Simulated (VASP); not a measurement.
# MgZrF6 (Fm-3m) in VASP: relaxation of volume and atoms at fixed shape with LDA

Aim: the relaxation of volume and atoms at fixed shape of MgZrF6 with LDA.

Everything below comes from runs of VASP 6.6.1. Logs are shortened: lines on timing, memory, paths and dates and some standing lists are left out, and cuts for length are marked.

### Step 1. The cell of the first run

The structure is cubic, space group Fm-3m (No. 225). Conventional cell: a = 7.976 Å, b = 7.976 Å, c = 7.976 Å, α = 90.00°, β = 90.00°, γ = 90.00°. Within 2.6 Å of Mg (site symmetry m-3m) lie 6 F at 1.98 Å. Zr (site symmetry m-3m) has 6 F at 2.01 Å within 2.7 Å. F (site symmetry 4mm) has 1 Mg at 1.98 Å and 1 Zr at 2.01 Å within 2.6 Å.

### Step 2. Relaxation of volume and atoms at fixed shape, LDA

Input file INCAR:

```
SYSTEM = MgZrF6
  PREC = Accurate
  ENCUT = 600
  EDIFF = 1E-7
  ISMEAR = -1
  SIGMA = 0.05
  LREAL = .False.
  LASPH = .True.
  NELM = 120
  ALGO = Normal
  ISIF = 8
  LWAVE = .False.
  LCHARG = .False.
  GGA = CA
  IBRION = 2
  NSW = 80
  EDIFFG = -0.03
  GGA_COMPAT = .False.
  NELMIN = 4
```

Input file KPOINTS:

```
regular mesh
0
Gamma
  5 5 5
  0 0 0
```

Input file POSCAR:

```
MgZrF6
1.0
    0.0000000000      3.9880170000      3.9880170000
    3.9880170000      0.0000000000      3.9880170000
    3.9880170000      3.9880170000      0.0000000000
Mg Zr F
1 1 6
Direct
    0.5000000000      0.5000000000      0.5000000000
    0.0000000000      0.0000000000      0.0000000000
    0.7476230000      0.2523770000      0.2523770000
    0.2523770000      0.7476230000      0.7476230000
    0.2523770000      0.7476230000      0.2523770000
    0.7476230000      0.2523770000      0.7476230000
    0.2523770000      0.2523770000      0.7476230000
    0.7476230000      0.7476230000      0.2523770000
```

Potentials or basis: VASP PAW LDA potentials, release 64 (Mg, Zr_sv, F).

Launch:

```bash
$ cat potpaw_LDA.64/Mg/POTCAR potpaw_LDA.64/Zr_sv/POTCAR potpaw_LDA.64/F/POTCAR > POTCAR
$ mpirun -np 1 vasp_std > vasp.out
```

OUTCAR:

```text
SYSTEM = MgZrF6
   PREC = Accurate
   ENCUT = 600
   EDIFF = 1E-7
   ISMEAR = -1
   LREAL = .False.
   LASPH = .True.
   NELM = 120
   ISIF = 8
   GGA = CA
   IBRION = 2
   NSW = 80
   EDIFFG = -0.03
   NELMIN = 4

 ion  position               nearest neighbor table
   1  0.500  0.500  0.500-   3 1.98   4 1.98   5 1.98   6 1.98   7 1.98   8 1.98
   2  0.000  0.000  0.000-   3 2.01   4 2.01   5 2.01   6 2.01   7 2.01   8 2.01
   3  0.748  0.252  0.252-   1 1.98   2 2.01
   4  0.252  0.748  0.748-   1 1.98   2 2.01
   5  0.252  0.748  0.252-   1 1.98   2 2.01
   6  0.748  0.252  0.748-   1 1.98   2 2.01
   7  0.252  0.252  0.748-   1 1.98   2 2.01
   8  0.748  0.748  0.252-   1 1.98   2 2.01

  LATTYP: Found a face centered cubic cell.
 ALAT       =     7.9760340000

  Lattice vectors:

 A1 = (   0.0000000000,   3.9880170000,   3.9880170000)
 A2 = (   3.9880170000,   0.0000000000,   3.9880170000)
 A3 = (   3.9880170000,   3.9880170000,   0.0000000000)

Analysis of symmetry for initial positions (statically):
=====================================================================
 Subroutine PRICEL returns:
 Original cell was already a primitive cell.

 Routine SETGRP: Setting up the symmetry group for a
 face centered cubic supercell.

 Subroutine GETGRP returns: Found 48 space group operations
 (whereof 48 operations were pure point group operations)
 out of a pool of 48 trial point group operations.

The static configuration has the point symmetry O_h .

Analysis of symmetry for dynamics (positions and initial velocities):
=====================================================================
 Subroutine PRICEL returns:
 Original cell was already a primitive cell.

 Routine SETGRP: Setting up the symmetry group for a
 face centered cubic supercell.

 Subroutine GETGRP returns: Found 48 space group operations
 (whereof 48 operations were pure point group operations)
 out of a pool of 48 trial point group operations.

The dynamic configuration has the point symmetry O_h .

 Subroutine INISYM returns: Found 48 space group operations
 (whereof 48 operations are pure point group operations),
 and found     1 'primitive' translations

----------------------------------------------------------------------------------------

                                     Primitive cell

  volume of cell :     126.8531

  direct lattice vectors                    reciprocal lattice vectors
     0.000000000  3.988017000  3.988017000    -0.125375594  0.125375594  0.125375594
     3.988017000  0.000000000  3.988017000     0.125375594 -0.125375594  0.125375594
     3.988017000  3.988017000  0.000000000     0.125375594  0.125375594 -0.125375594
[... 73 lines left out ...]
   ISTART =      0    job   : 0-new  1-cont  2-samecut
   ICHARG =      2    charge: 1-file 2-atom 10-const
   ISPIN  =      1    spin polarized calculation?
   LNONCOLLINEAR =      F non collinear calculations
   LSORBIT =      F    spin-orbit coupling
   LASPH  =      T    aspherical Exc in radial PAW
   ENCUT  =  600.0 eV  44.10 Ry    6.64 a.u.  11.26 11.26 11.26*2*pi/ulx,y,z
   NELM   =    120;   NELMIN=  4; NELMDL= -5     # of ELM steps
   EDIFF  = 0.1E-06   stopping-criterion for ELM
   LREAL  =      F    real-space projection
   EDIFFG = -.3E-01   stopping-criterion for IOM
   NSW    =     80    number of steps for IOM
   IBRION =      2    ionic relax: 0-MD 1-quasi-New 2-CG
   NFREE  =      1    steps in history (QN), initial steepest desc. (CG)
   ISIF   =      8    stress and relaxation
   ISYM   =      2    0-nonsym 1-usesym 2-fastsym
   POTIM  = 0.5000    time-step for ionic-motion
   TEBEG  =    0.0;   TEEND  =   0.0 temperature during run
   PSTRESS=    0.0 pullay stress
   NELECT =      56.0000    total number of electrons
   NUPDOWN=      -1.0000    fix difference up-down
   EMIN   =  10.00;   EMAX   =-10.00  energy-range for DOS
   EFERMI =   0.00;   METHOD = LEGACY
   ISMEAR =    -1;   SIGMA  =   0.05  broadening in eV -4-tet -1-fermi 0-gaus
   EFERMI_NEDOS =   21; number of points for ismear=-14 and -15
   IALGO  =     38    algorithm
   IMIX   =      4    mixing-type and parameters
     AMIX     =   0.40;   BMIX     =  1.00
     AMIX_MAG =   1.60;   BMIX_MAG =  1.00
  volume/ion in A,a.u.               =      15.86       107.01
  Fermi-wavevector in a.u.,A,eV,Ry     =   1.246533  2.355606 21.141344  1.553845
  Thomas-Fermi vector in A             =   2.380706
   LORBIT       =      0    0 simple, 1 ext, 2 COOP (PROOUT), +10 PAW based schemes
   GGA     = CA    functional components
   LHFCALC =     F    Hartree Fock is set to
   AEXX    =    0.0000 exact exchange contribution
   IVDW    =     0    specifies the selected vdW correction
   LEPSILON=     F    determine dielectric tensor
   LRPA    =     F    only Hartree local field effects (RPA)
 conjugate gradient relaxation of ions
 non-spin polarized calculation
  energy-cutoff  :      600.00
  volume of cell :      126.85
 maximum number of plane-waves:      4279
 NGX is ok and might be reduce to    48

--------------------------------------- Ionic step        1  -------------------------------------------

 number of electron      56.0000003 magnetization

 Free energy of the ion-electron system (eV)
  ---------------------------------------------------
  ext. energy  EPLUGINS =         0.00000000
  ---------------------------------------------------
  free energy    TOTEN  =       -54.82290658 eV

  energy without entropy =      -54.82290658  energy(sigma->0) =      -54.82290658

------------------------ aborting loop because EDIFF is reached ----------------------------------------

  FORCE on cell =-STRESS in cart. coord.  units (eV):
  Direction    XX          YY          ZZ          XY          YZ          ZX
  --------------------------------------------------------------------------------------
  -------------------------------------------------------------------------------------
  Total       -3.1465296     -3.1465296     -3.1465296      0.0000000      0.0000000     -0.0000000
  in kB      -39.7412387    -39.7412387    -39.7412387      0.0000000      0.0000000     -0.0000000
  external PRESSURE =     -39.7412387 kB  Pullay stress =       0.0000000 kB
[... 113 lines left out ...]
--------------------------------------- Ionic step        4  -------------------------------------------

 number of electron      55.9999986 magnetization

 Free energy of the ion-electron system (eV)
  ---------------------------------------------------
  ext. energy  EPLUGINS =         0.00000000
  ---------------------------------------------------
  free energy    TOTEN  =       -54.89205013 eV

  energy without entropy =      -54.89205013  energy(sigma->0) =      -54.89205013

 E-fermi :  -1.7580     XC(G=0):  -9.0273

 val. band max:       -2.9448381860   @ k =   0.0000   0.0000   0.0000
 cond. band min:       4.0508828098   @ k =   0.0000   0.0000   0.0000
 fundamental gap:      6.9957209958
 Fermi energy:        -1.7580395387

 k-point     1 :       0.0000    0.0000    0.0000
  band No.  band energies     occupation
      1     -48.5289      2.00000
      2     -27.3960      2.00000
      3     -27.3960      2.00000
      4     -27.3960      2.00000
      5     -22.8369      2.00000
      6     -22.4519      2.00000
[... 384 lines left out ...]
  FREE ENERGIE OF THE ION-ELECTRON SYSTEM (eV)
  ---------------------------------------------------
  free  energy   TOTEN  =       -54.8920501299 eV

  energy  without entropy=      -54.8920501299  energy(sigma->0) =      -54.89205013

 reached required accuracy - stopping structural energy minimisation
```

Run time: 6.2 min. Hardware: 1 thread of Intel Xeon 8481C, shared host; peak memory 0.29 GiB.

Results:

```
Free energy                           : -54.8921 eV
Relaxed volume                        : 15.15 Å³/atom
Relaxed cell                          : a = 5.555 Å, b = 5.555 Å, c = 5.555 Å, α = 60.00°, β = 60.00°, γ = 60.00°
Space group after relaxing (to 0.1 Å) : Fm-3m (No. 225)
Energy gained by relaxing             : 8.6 meV/atom
Ionic steps                           : 4
Pressure after relaxing               : 0.0 GPa
Largest force after relaxing          : 0.005 eV/Å
Band gap on the k mesh                : 7.00 eV
```

Forces in eV/Å, atoms in the order of the input:
```
Mg   0.000  0.000  0.000
Zr   0.000  0.000  0.000
F    0.005  0.000  0.000
F   -0.005  0.000  0.000
F    0.000  0.005  0.000
F    0.000 -0.005  0.000
F    0.000  0.000  0.005
F    0.000  0.000 -0.005
```

Step by step:
```tsv
step	energy change (eV)	largest force (eV/Å)	pressure (GPa)	volume (Å³)
1	0.0000	0.1351	-3.97	126.85
2	-0.0288	0.6362	2.63	119.77
3	-0.0564	0.3018	-0.28	122.59
4	-0.0691	0.0052	0.01	121.23
```

Final structure:
```
Mg Zr F
1.0
     0.00000    3.92820    3.92820
     3.92820    0.00000    3.92820
     3.92820    3.92820    0.00000
Mg Zr F
1 1 6
Direct
  0.50000 0.50000 0.50000
  0.00000 0.00000 0.00000
  0.74652 0.25348 0.25348
  0.25348 0.74652 0.74652
  0.25348 0.74652 0.25348
  0.74652 0.25348 0.74652
  0.25348 0.25348 0.74652
  0.74652 0.74652 0.25348
```

Levels at points of the mesh, in eV from the valence-band top:
```
           k point  band 25  band 26  band 27  band 28  band 29  band 30  band 31  band 32
(0.00, 0.00, 0.00)    -0.63     0.00     0.00     0.00     7.00     7.00     7.00     7.56
```

Caveat: an odd mesh through Γ misses points on the zone boundary, where band edges can lie.
